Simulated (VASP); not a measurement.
# MoSeS in VASP: single point with PBEsol+D4

Aim: the single point of MoSeS with PBEsol+D4.

Everything below comes from runs of VASP 6.6.1. Logs are shortened: lines on timing, memory, paths and dates and some standing lists are left out, and cuts for length are marked.

## 1. The cell of the first run

The cell holds a slab with vacuum, 12 atoms: a = 6.289 Å, b = 6.289 Å, c = 24.280 Å, α = 90.00°, β = 90.00°, γ = 120.00°.

## 2. Single point, PBEsol+D4

Input file INCAR:

```
ALGO = Normal ; DIPOL = 0.5 0.5 0.373
EDIFF = 1E-6 ; ENCUT = 400
GGA = PS ; GGA_COMPAT = F
IDIPOL = 3 ; ISIF = 2
ISMEAR = 0 ; IVDW = 13
LASPH = T ; LCHARG = T
LDIPOL = T ; LELF = T
LREAL = F ; LVACPOTAV = T
LVHAR = T ; LWAVE = F
NBANDS = 64 ; NELM = 120
NELMDL = -8 ; PREC = Accurate
SIGMA = 0.04
```

Input file KPOINTS:

```
k-points
0
Gamma
  6 6 1
```

Input file POSCAR:

```
MoSeS
1.0
    6.2892931785      0.0000000000      0.0000000000
   -3.1446465893      5.4466876644      0.0000000000
    0.0000000000      0.0000000000     24.2800000000
S Mo Se
4 4 4
Direct
    0.3333333333      0.1666666667      0.3073313998
    0.3347723519      0.6675234163      0.3073325186
    0.8338432791      0.1680871591      0.3073317056
    0.8339586876      0.6673960730      0.3073156268
    0.1673006618      0.3340835876      0.3708350078
    0.1671019863      0.8331269599      0.3708602432
    0.6665663288      0.3342854103      0.3708637305
    0.6682645384      0.8348309749      0.3708643584
    0.3325852309      0.1658844280      0.4414691962
    0.3355085878      0.6675626158      0.4414809702
    0.8338387451      0.1688030920      0.4414816252
    0.8339584393      0.6673970914      0.4417866849
```

Potentials or basis: VASP PAW PBE potentials, release 64 (S, Mo_sv, Se).

On the command line:

```sh
> cat potpaw_PBE.64/S/POTCAR potpaw_PBE.64/Mo_sv/POTCAR potpaw_PBE.64/Se/POTCAR > POTCAR
> mpirun -np 1 vasp_std > vasp.out
```

OUTCAR:

```text
EDIFF = 1E-6
   ENCUT = 400
   GGA = PS
   ISIF = 2
   ISMEAR = 0
   IVDW = 13
   LASPH = T
   LREAL = F
   NELM = 120
   NELMDL = -8
   PREC = Accurate

 ion  position               nearest neighbor table
   1  0.333  0.167  0.307-   7 2.38   5 2.38   6 2.38
   2  0.335  0.668  0.307-   6 2.38   5 2.38   8 2.38
   3  0.834  0.168  0.307-   8 2.38   5 2.38   7 2.38
   4  0.834  0.667  0.307-   7 2.38   6 2.38   8 2.38
   5  0.167  0.334  0.371-   2 2.38   1 2.38   3 2.38   9 2.50  11 2.50  10 2.50   6 3.14   8 3.14
                             7 3.14   7 3.15   8 3.15   6 3.15
   6  0.167  0.833  0.371-   4 2.38   2 2.38   1 2.38   9 2.49  10 2.50  12 2.50   5 3.14   7 3.14
                             8 3.14   8 3.15   7 3.15   5 3.15
   7  0.667  0.334  0.371-   4 2.38   1 2.38   3 2.38  11 2.49   9 2.50  12 2.50   5 3.14   6 3.14
                             8 3.14   8 3.15   6 3.15   5 3.15
   8  0.668  0.835  0.371-   4 2.38   3 2.38   2 2.38  10 2.49  11 2.50  12 2.50   5 3.14   6 3.14
                             7 3.14   7 3.15   6 3.15   5 3.15
   9  0.333  0.166  0.441-   6 2.49   5 2.50   7 2.50
  10  0.336  0.668  0.441-   8 2.49   5 2.50   6 2.50
  11  0.834  0.169  0.441-   7 2.49   5 2.50   8 2.50
  12  0.834  0.667  0.442-   7 2.50   8 2.50   6 2.50

  LATTYP: Found a hexagonal cell.
 ALAT       =     6.2892931785
 C/A-ratio  =     3.8605292059

  Lattice vectors:

 A1 = (   6.2892931785,   0.0000000000,   0.0000000000)
 A2 = (  -3.1446465893,   5.4466876644,   0.0000000000)
 A3 = (   0.0000000000,   0.0000000000,  24.2800000000)

Analysis of symmetry for initial positions (statically):
=====================================================================
 Subroutine PRICEL returns:
 Original cell was already a primitive cell.

 Routine SETGRP: Setting up the symmetry group for a
 hexagonal supercell.

 Subroutine GETGRP returns: Found  1 space group operations
 (whereof  1 operations were pure point group operations)
 out of a pool of 24 trial point group operations.

The static configuration has the point symmetry C_1 .

Analysis of symmetry for dynamics (positions and initial velocities):
=====================================================================
 Subroutine PRICEL returns:
 Original cell was already a primitive cell.

 Routine SETGRP: Setting up the symmetry group for a
 hexagonal supercell.

 Subroutine GETGRP returns: Found  1 space group operations
 (whereof  1 operations were pure point group operations)
 out of a pool of 24 trial point group operations.

The dynamic configuration has the point symmetry C_1 .

 Subroutine INISYM returns: Found  1 space group operations
 (whereof  1 operations are pure point group operations),
 and found     1 'primitive' translations

----------------------------------------------------------------------------------------

                                     Primitive cell

  volume of cell :     831.7312

  direct lattice vectors                    reciprocal lattice vectors
     6.289293179  0.000000000  0.000000000     0.159000379  0.091798912  0.000000000
    -3.144646589  5.446687664  0.000000000     0.000000000  0.183597823  0.000000000
     0.000000000  0.000000000 24.280000000     0.000000000  0.000000000  0.041186161

  length of vectors
     6.289293179  6.289293178 24.280000000     0.183597823  0.183597823  0.041186161

  position of ions in fractional coordinates (direct lattice)
     0.333333333  0.166666667  0.307331400
     0.334772352  0.667523416  0.307332519
     0.833843279  0.168087159  0.307331706
     0.833958688  0.667396073  0.307315627
     0.167300662  0.334083588  0.370835008
     0.167101986  0.833126960  0.370860243
     0.666566329  0.334285410  0.370863730
     0.668264538  0.834830975  0.370864358
     0.332585231  0.165884428  0.441469196
     0.335508588  0.667562616  0.441480970
     0.833838745  0.168803092  0.441481625
     0.833958439  0.667397091  0.441786685

  ion indices of the primitive-cell ions
   primitive index   ion index
                 1           1
                 2           2
                 3           3
                 4           4
                 5           5
                 6           6
                 7           7
                 8           8
                 9           9
                10          10
                11          11
                12          12

----------------------------------------------------------------------------------------

 KPOINTS: k-points

Automatic generation of k-mesh.
 Grid dimensions read from file:
 generate k-points for:    6    6    1

 Generating k-lattice:

  Cartesian coordinates                     Fractional coordinates (reciprocal lattice)
     0.026500063  0.015299819  0.000000000     0.166666667  0.000000000  0.000000000
     0.000000000  0.030599637  0.000000000     0.000000000  0.166666667  0.000000000
     0.000000000  0.000000000  0.041186161     0.000000000  0.000000000  1.000000000

  Length of vectors
     0.030599637  0.030599637  0.041186161

  Shift w.r.t. Gamma in fractional coordinates (k-lattice)
     0.000000000  0.000000000  0.000000000

 Subroutine IBZKPT returns following result:
 ===========================================

 Found     20 irreducible k-points:

 Following reciprocal coordinates:
            Coordinates               Weight
  0.000000  0.000000  0.000000      1.000000
  0.166667  0.000000  0.000000      2.000000
  0.000000  0.166667  0.000000      2.000000
 -0.166667  0.166667  0.000000      2.000000
  0.333333  0.000000  0.000000      2.000000
  0.000000  0.333333  0.000000      2.000000
[... 12 lines left out ...]
  0.500000 -0.166667  0.000000      2.000000
  0.333333  0.333333  0.000000      2.000000
   k-points           NKPTS =     20   k-points in BZ     NKDIM =     20   number of bands    NBANDS=     64
   number of dos      NEDOS =    301   number of ions     NIONS =     12
   total plane-waves  NPLWV = 282240
   dimension x,y,z NGX =    42 NGY =   42 NGZ =  160
   dimension x,y,z NGXF=    84 NGYF=   84 NGZF=  320
   ions per type =               4   4   4
   NGX,Y,Z   is equivalent  to a cutoff of  11.10, 11.10, 10.96 a.u.
   NGXF,Y,Z  is equivalent  to a cutoff of  22.20, 22.20, 21.91 a.u.
 SYSTEM =  unknown system
   PREC   = accura    normal or accurate (medium, high low for compatibility)
   ISTART =      0    job   : 0-new  1-cont  2-samecut
   ICHARG =      2    charge: 1-file 2-atom 10-const
   ISPIN  =      1    spin polarized calculation?
   LNONCOLLINEAR =      F non collinear calculations
   LSORBIT =      F    spin-orbit coupling
   LASPH  =      T    aspherical Exc in radial PAW
   ENCUT  =  400.0 eV  29.40 Ry    5.42 a.u.  10.26 10.26 39.59*2*pi/ulx,y,z
   NELM   =    120;   NELMIN=  2; NELMDL= -8     # of ELM steps
   EDIFF  = 0.1E-05   stopping-criterion for ELM
   LREAL  =      F    real-space projection
   EDIFFG = 0.1E-04   stopping-criterion for IOM
   NSW    =      0    number of steps for IOM
   IBRION =     -1    ionic relax: 0-MD 1-quasi-New 2-CG
   NFREE  =      0    steps in history (QN), initial steepest desc. (CG)
   ISIF   =      2    stress and relaxation
   ISYM   =      2    0-nonsym 1-usesym 2-fastsym
   POTIM  = 0.5000    time-step for ionic-motion
   TEBEG  =    0.0;   TEEND  =   0.0 temperature during run
   PSTRESS=    0.0 pullay stress
   NELECT =     104.0000    total number of electrons
   NUPDOWN=      -1.0000    fix difference up-down
   EMIN   =  10.00;   EMAX   =-10.00  energy-range for DOS
   EFERMI =   0.00;   METHOD = LEGACY
   ISMEAR =     0;   SIGMA  =   0.04  broadening in eV -4-tet -1-fermi 0-gaus
   EFERMI_NEDOS =   21; number of points for ismear=-14 and -15
   IALGO  =     38    algorithm
   IMIX   =      4    mixing-type and parameters
     AMIX     =   0.40;   BMIX     =  1.00
     AMIX_MAG =   1.60;   BMIX_MAG =  1.00
  volume/ion in A,a.u.               =      69.31       467.73
  Fermi-wavevector in a.u.,A,eV,Ry     =   0.818637  1.547000  9.118180  0.670167
  Thomas-Fermi vector in A             =   1.929300
   LORBIT       =      0    0 simple, 1 ext, 2 COOP (PROOUT), +10 PAW based schemes
   GGA     = PS    functional components
   LHFCALC =     F    Hartree Fock is set to
   AEXX    =    0.0000 exact exchange contribution
   IVDW    =    13    specifies the selected vdW correction
   LEPSILON=     F    determine dielectric tensor
   LRPA    =     F    only Hartree local field effects (RPA)
 non-spin polarized calculation
 Gauss-broadening in eV      SIGMA  =   0.04
  energy-cutoff  :      400.00
  volume of cell :      831.73
 maximum number of plane-waves:     15144
 NGX is ok and might be reduce to    42
   NGX = 21   NGY = 21   NGZ = 79

 dipolmoment           0.000000      0.000000      0.000042 electrons x Angstroem

 number of electron     103.9999981 magnetization

 dipolmoment           0.000000      0.000000     -0.135803 electrons x Angstroem

 Free energy of the ion-electron system (eV)
  ---------------------------------------------------
  ext. energy  EPLUGINS =         0.00000000
  ---------------------------------------------------
  free energy    TOTEN  =       -89.79004775 eV

  energy without entropy =      -89.79004775  energy(sigma->0) =      -89.79004775

 E-fermi :  -2.0415     XC(G=0):  -3.3254

 val. band max:       -2.3354312115   @ k =   0.3333   0.3333   0.0000
 cond. band min:      -0.6719389199   @ k =   0.3333   0.3333   0.0000
 fundamental gap:      1.6634922917
 Fermi energy:        -2.0415377997

 k-point     1 :       0.0000    0.0000    0.0000
  band No.  band energies     occupation
      1     -62.9489      2.00000
      2     -62.9043      2.00000
      3     -62.9042      2.00000
      4     -62.9036      2.00000
      5     -37.3183      2.00000
      6     -37.3183      2.00000
[... 1329 lines left out ...]
     63       0.4502      0.00000
     64       1.2566      0.00000

------------------------ aborting loop because EDIFF is reached ----------------------------------------

 vacuum level on the upper side and lower side of the slab       (xc-potential included)        -0.371         0.151

  DFT-D4 for vdW energy calculation

  Edisp (eV):   -2.21714

  FORCE on cell =-STRESS in cart. coord.  units (eV):
  Direction    XX          YY          ZZ          XY          YZ          ZX
  --------------------------------------------------------------------------------------
  -------------------------------------------------------------------------------------
  Total       4.54635     4.54619    -0.02230    -0.00011     0.00181     0.00021
  in kB       8.75771     8.75741    -0.04296    -0.00020     0.00348     0.00040
  external pressure =        5.82 kB  Pullay stress =        0.00 kB

 VOLUME and BASIS-vectors are now :
 -----------------------------------------------------------------------------
  energy-cutoff  :      400.00
  volume of cell :      831.73
      direct lattice vectors                 reciprocal lattice vectors
     6.289293179  0.000000000  0.000000000     0.159000379  0.091798912  0.000000000
    -3.144646589  5.446687664  0.000000000     0.000000000  0.183597823  0.000000000
     0.000000000  0.000000000 24.280000000     0.000000000  0.000000000  0.041186161

 POSITION                                       TOTAL-FORCE (eV/Angst)
 -----------------------------------------------------------------------------------
      1.57232      0.90778      7.46201        -0.001791      0.003691     -0.006855
      0.00636      3.63579      7.46203        -0.005782     -0.003042     -0.007044
      4.71571      0.91552      7.46201         0.006993     -0.002914     -0.006786
      3.14629      3.63510      7.46162         0.000449      0.001391     -0.006004
      0.00163      1.81965      9.00387         0.000279      0.000697     -0.057744
     -1.56894      4.53778      9.00449        -0.011700      0.020792     -0.049678
      3.14102      1.82075      9.00457         0.024093      0.000009     -0.049625
      1.57766      4.54706      9.00459        -0.012528     -0.020865     -0.049876
      1.57008      0.90352     10.71887         0.014883      0.052455      0.081689
      0.01086      3.63601     10.71916        -0.053906     -0.013590      0.077962
      4.71343      0.91942     10.71917         0.038013     -0.039754      0.078748
      3.14628      3.63510     10.72658         0.000999      0.001130     -0.004787
 -----------------------------------------------------------------------------------
    total drift:                                0.000194      0.000457      0.001058

  FREE ENERGIE OF THE ION-ELECTRON SYSTEM (eV)
  ---------------------------------------------------
  free  energy   TOTEN  =       -92.0071867801 eV

  energy  without entropy=      -92.0071867801  energy(sigma->0) =      -92.00718678

 vacuum level on the upper side and lower side of the slab         2.902         3.619
```

Wall time 58 min (1 thread of Intel Xeon 8259CL, shared host); peak memory 0.98 GiB.

What came out:

```
Free energy                            : -92.0072 eV
Largest force                          : 0.098 eV/Å
Band gap on the k mesh                 : 1.66 eV
Dispersion energy per atom             : -0.185 eV
Ionisation potential of the upper face : 5.24 eV
```

Forces on the atoms (eV/Å):
```
S   -0.002  0.004 -0.007
S   -0.006 -0.003 -0.007
S    0.007 -0.003 -0.007
S    0.000  0.001 -0.006
Mo   0.000  0.001 -0.058
Mo  -0.012  0.021 -0.050
Mo   0.024  0.000 -0.050
Mo  -0.013 -0.021 -0.050
Se   0.015  0.052  0.082
Se  -0.054 -0.014  0.078
Se   0.038 -0.040  0.079
Se   0.001  0.001 -0.005
```

Caveat: the PAW data sets were made with another functional, which shifts forces and pressure a little.
